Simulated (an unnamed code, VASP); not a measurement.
Sn5Se8S2: VASP beside the unnamed code

```
CELL_PARAMETERS angstrom
0.00000 0.00224 -6.00106
0.00000 -6.59218 0.00241
-9.52217 3.29609 -0.00120
ATOMIC_POSITIONS crystal
Sn 0.00405 0.79969 0.60338
Sn 0.00205 0.40343 0.79985
Sn 0.00205 0.60358 0.20015
Sn 0.00405 0.19631 0.39662
Sn 0.00430 0.99707 0.00000
Se 0.73718 0.46592 0.59919
Se 0.73717 0.06682 0.80057
Se 0.73717 0.26625 0.19943
Se 0.73718 0.86673 0.40081
Se 0.73473 0.66721 0.00000
Se 0.27087 0.53424 0.40054
Se 0.27087 0.13370 0.59946
Se 0.27010 0.33372 0.00000
S 0.24412 0.93148 0.19763
S 0.24412 0.73385 0.80237
```

Alike in both runs: functional PBE; dispersion D3(BJ); k mesh 4 × 4 × 4; occupations gaussian, width 0.1 eV; no spin polarisation.

The unnamed code relaxed the structure, and its values are those at the end. VASP's run is a single point on that final structure, the one shown.

|  | VASP | unnamed code |
| --- | --- | --- |
| version | VASP 6.6.1 | unnamed code |
| potentials or method | VASP PAW PBE potentials, release 64 (Sn_d, Se, S) | scalar-relativistic, plane waves, PAW |
| plane-wave cutoff (eV) | 520 | 420 |
| valence electrons in the cell | 130 | 210 |

|  | VASP | unnamed code | unnamed code less VASP |
| --- | --- | --- | --- |
| gap on the k mesh at the Fermi level (eV) | 0.66 | 0.67 | +0.003 |
| least direct gap on the mesh (eV) | 0.92 | 0.92 | +0.004 |
| pressure (GPa) | -0.1 | -0.1 | -0.03 |
| rms of the force components (eV/Å) | 0.015 | 0.015 | -0.0006 |

VASP's potentials hold 130 valence electrons a cell and the unnamed code's 210, so a difference there can come from the potentials and not from the codes.

How long it took:

|  | VASP | unnamed code |
| --- | --- | --- |
| wall time | not given | 242 s |
| run on | 1 core | 4 threads |
| processor | Intel Xeon 8259CL | Intel Xeon at 2.7 GHz |
| launch command | `mpirun -np 1 vasp_std > vasp.out` | `dft run input.yaml --threads 4 --pin off --max-ram 10240MiB --backend cpu --events-out ev --progress --plain --runs-dir out` |

Each time is that of a single run on a shared host, so it is rough. The unnamed code's time covers its whole relaxation, of 5 steps. The unnamed code was a development build.
